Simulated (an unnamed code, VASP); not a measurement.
# As3O2 in VASP and in the unnamed code

File INCAR:

```
SYSTEM = As3O2
PREC = Accurate ; ENCUT = 600
EDIFF = 1E-6 ; ISMEAR = 0
SIGMA = 0.1 ; LREAL = .False.
LASPH = .True. ; NELM = 60
ALGO = Fast ; ISIF = 3
LWAVE = .False. ; LCHARG = .False.
GGA = PE ; IBRION = 2
NSW = 100 ; EDIFFG = -0.01
```

Contents of KPOINTS:

```
regular mesh
0
Gamma
  12 12 2
  0 0 0
```

The input POSCAR:

```
As3O2
1.0
    3.2100728125      0.0000000000      0.0000000000
   -1.6050364062      2.7800046036      0.0000000000
    0.0000000000      0.0000000000     17.7985866683
As O
6 4
Direct
    0.3333333333      0.6666666667      0.9526653125
    0.6666666667      0.3333333333      0.4526653125
    0.3333333333      0.6666666667      0.5473346875
    0.6666666667      0.3333333333      0.0473346875
    0.3333333333      0.6666666667      0.7500000000
    0.6666666667      0.3333333333      0.2500000000
    0.3333333333      0.6666666667      0.1825343750
    0.6666666667      0.3333333333      0.6825343750
    0.3333333333      0.6666666667      0.3174656250
    0.6666666667      0.3333333333      0.8174656250
```

Input for the unnamed code:

```yaml
crystal:
  lattice:
    - [3.2100728125, 0.0, 0.0]
    - [-1.6050364062, 2.7800046036, 0.0]
    - [0.0, 0.0, 17.7985866683]
  atoms:
    - { symbol: As, position: [0.3333333333, 0.6666666667, 0.9526653125] }
    - { symbol: As, position: [0.6666666667, 0.3333333333, 0.4526653125] }
    - { symbol: As, position: [0.3333333333, 0.6666666667, 0.5473346875] }
    - { symbol: As, position: [0.6666666667, 0.3333333333, 0.0473346875] }
    - { symbol: As, position: [0.3333333333, 0.6666666667, 0.75] }
    - { symbol: As, position: [0.6666666667, 0.3333333333, 0.25] }
    - { symbol: O, position: [0.3333333333, 0.6666666667, 0.182534375] }
    - { symbol: O, position: [0.6666666667, 0.3333333333, 0.682534375] }
    - { symbol: O, position: [0.3333333333, 0.6666666667, 0.317465625] }
    - { symbol: O, position: [0.6666666667, 0.3333333333, 0.817465625] }
basis:
  ecutwfc: 420
kpoints:
  mp_grid: { grid: [12, 12, 2] }
hamiltonian:
  xc: pbe
scf:
  occupations: { method: gaussian, width: 0.1 }
output:
  forces: true
  stress: true
  eigenvalues: true
  write_density: true
  write_potential: true
  elf: true
  volumetric_format: npy
relax:
  adjacent_minimum: "off"
  f_tol: 0.01
  max_steps: 80
  cell: { stress_tol: 0.05 }
```

Change from the starting cell: species swapped into the B3Ru2 type (P6_3/mmc, No. 194).

Alike in both runs: task relaxation of cell and atoms; functional PBE; k mesh 12 × 12 × 2; occupations gaussian, width 0.1 eV; no spin polarisation.

```csv
,VASP,unnamed code
version,VASP 6.6.1,unnamed code
potentials or method,"VASP PAW PBE potentials, release 64 (As, O)","scalar-relativistic, plane waves, PAW"
plane-wave cutoff (eV),600,420
valence electrons in the cell,54,114
```

The unnamed code gave:

| Property | Result |
| --- | --- |
| gap on the k mesh at the Fermi level, each at its own relaxed structure (eV) | none |
| relaxed volume (Å³/atom) | 16.14 |
| relaxed length of the cell vector where the two differ most in proportion (Å) | 18.324 |

**Question.** Which values does VASP return?

**Answer.** gap on the k mesh at the Fermi level, each at its own relaxed structure (eV): none; relaxed volume (Å³/atom): 16.08; relaxed length of the cell vector where the two differ most in proportion (Å): 18.242.

A gap of «none» marks a metal or a gap that the smearing closes. VASP's potentials hold 54 valence electrons a cell and the unnamed code's 114, so a difference there can come from the potentials and not from the codes.

How long it took:

|  | VASP | unnamed code |
| --- | --- | --- |
| wall time | not given | 6.8 min |
| run on | 1 core | 1 thread |
| processor | virtual AMD Turin | Arm Neoverse N1 |
| launch command | `mpirun -np 1 vasp_std > vasp.out` | `dft run input.yaml --threads 1 --pin off --max-ram 2560MiB --backend cpu --events-out ev --progress --plain --runs-dir out` |

Each time is that of a single run on a shared host, so it is rough. The unnamed code's time covers its whole relaxation, of 9 steps. The unnamed code was a development build.
